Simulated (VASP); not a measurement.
A run of VASP 6.6.1:

Contents of INCAR:

```
SYSTEM = CuS
ALGO = Normal
EDIFF = 1E-6
ENCUT = 600
GGA_COMPAT = .False.
ISIF = 2
ISMEAR = 0
LASPH = .True.
LCHARG = .False.
LREAL = .False.
LWAVE = .False.
NBANDS = 16
NELM = 120
PREC = Accurate
SIGMA = 0.1
```

Contents of KPOINTS:

```
k-points
0
Gamma
  7 7 7
  0 0 0
```

POSCAR

```
CuS
1.0
    3.3216376503      0.0000000000      0.0000000000
    1.6608188252      2.8766225873      0.0000000000
    1.6608188252      0.9588741958      2.7121057846
Cu S
1 1
Direct
    0.0000000000      0.0000000000      0.0000000000
    0.5000000000      0.5000000000      0.5000000000
```

Potentials or basis: VASP PAW LDA potentials, release 64 (Cu, S).

The run is started by

```sh
$ cat potpaw_LDA.64/Cu/POTCAR potpaw_LDA.64/S/POTCAR > POTCAR
$ mpirun -np 1 vasp_std > vasp.out
```

Hardware: 1 thread of Intel Xeon 8481C, with other jobs on the host.

Question: Estimate the wall time of this run.

Answer: Wall time 7.7 s on 1 thread of Intel Xeon 8481C (shared host), peak memory 0.14 GiB. Counts: scf iterations 13, k points 20.
